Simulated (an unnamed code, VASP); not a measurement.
**Zn: VASP beside the unnamed code**

```
CELL_PARAMETERS angstrom
-1.55891 1.55891 1.55891
1.55891 -1.55891 1.55891
1.55891 1.55891 -1.55891
ATOMIC_POSITIONS crystal
Zn 0.00000 0.00000 0.00000
```

Alike in both runs: task relaxation of cell and atoms; functional PBE; k mesh 18 × 18 × 18; occupations fermi-dirac, width 0.05 eV; non-collinear spin, spin-orbit coupling.

|  | VASP | unnamed code |
| --- | --- | --- |
| version | VASP 6.6.1 | unnamed code |
| potentials or method | VASP PAW PBE potentials, release 64 (Zn) | PAW with the unnamed code's default frozen-core files, fully relativistic files with spin-orbit coupling |
| plane-wave cutoff (eV) | 600 | 420 |
| valence electrons in the cell | 12 | 12 |

VASP gave:

| Property | Result |
| --- | --- |
| relaxed volume (Å³/atom) | 15.41 |
| relaxed length of the cell vector where the two differ most in proportion (Å) | 2.715 |

**Question.** Which values does the unnamed code return?

**Answer.** Relaxed volume (Å³/atom): 15.36; relaxed length of the cell vector where the two differ most in proportion (Å): 2.712.

Time and hardware:

- unnamed code: 11 s of wall time on 2 threads of an Arm Neoverse V2, started by `dft run input.yaml --threads 2 --pin off --max-ram 5120MiB --backend cpu --events-out ev --progress --plain --runs-dir out`.

Each time is that of a single run on a host shared with other jobs, which can slow it. The unnamed code's time covers its whole relaxation, of 4 steps. The unnamed code was a development build. These times show the scale of the cost.
